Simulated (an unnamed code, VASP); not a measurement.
# Two plane-wave programs on PtSe

```
CELL_PARAMETERS angstrom
0.00000 2.79841 2.79841
2.79841 0.00000 2.79841
2.79841 2.79841 0.00000
ATOMIC_POSITIONS crystal
Pt 0.50000 0.50000 0.50000
Se 0.00000 0.00000 0.00000
```

Alike in both runs: task relaxation of cell and atoms; functional PBE; k mesh 8 × 8 × 8; occupations fermi-dirac, width 0.05 eV; no spin polarisation; Hubbard terms Pt d U = 4.0 eV.

|  | VASP | unnamed code |
| --- | --- | --- |
| version | VASP 6.6.1 | unnamed code |
| potentials or method | VASP PAW PBE potentials, release 64 (Pt, Se) | unnamed-code PAW |
| plane-wave cutoff (eV) | 600 | 420 |
| valence electrons in the cell | 16 | 34 |

|  | VASP | unnamed code | unnamed code less VASP |
| --- | --- | --- | --- |
| gap on the k mesh at the Fermi level, each at its own relaxed structure (eV) | none | none | - |
| relaxed volume (Å³/atom) | 18.02 | 18.55 | +0.530 |
| relaxed cell length with the largest relative difference (Å) | 3.708 | 3.744 | +0.0360 |

The programs project onto different local orbitals, so the same U acts differently, and such runs can settle in different states. A gap of «none» marks a metal or a gap that the smearing closes. VASP's potentials hold 16 valence electrons a cell and the unnamed code's 34, so a difference there can come from the potentials and not from the codes.

Spin-orbit coupling is off throughout. Noted on VASP's run: the volume moved by over 15 %. Noted on the unnamed code's run: the volume moved by over 15 %; the plane-wave basis is chosen anew once the cell has moved, so the energies of steps on either side of that aren't comparable.

How long it took:

|  | VASP | unnamed code |
| --- | --- | --- |
| wall time | not given | 4.7 s |
| run on | 1 core | 2 threads |
| processor | Intel Xeon 8259CL | Intel Xeon Platinum 8488C (Sapphire Rapids) |
| launch command | `mpirun -np 1 vasp_std > vasp.out` | `dft run input.yaml --threads 2 --pin off --max-ram 5632MiB --backend cpu --events-out ev --progress --plain --runs-dir out` |

Each run was timed once on a host shared with other jobs, which can slow it. The unnamed code's time covers its whole relaxation, of 5 steps. The unnamed code was a development build. These times show the scale of the cost.
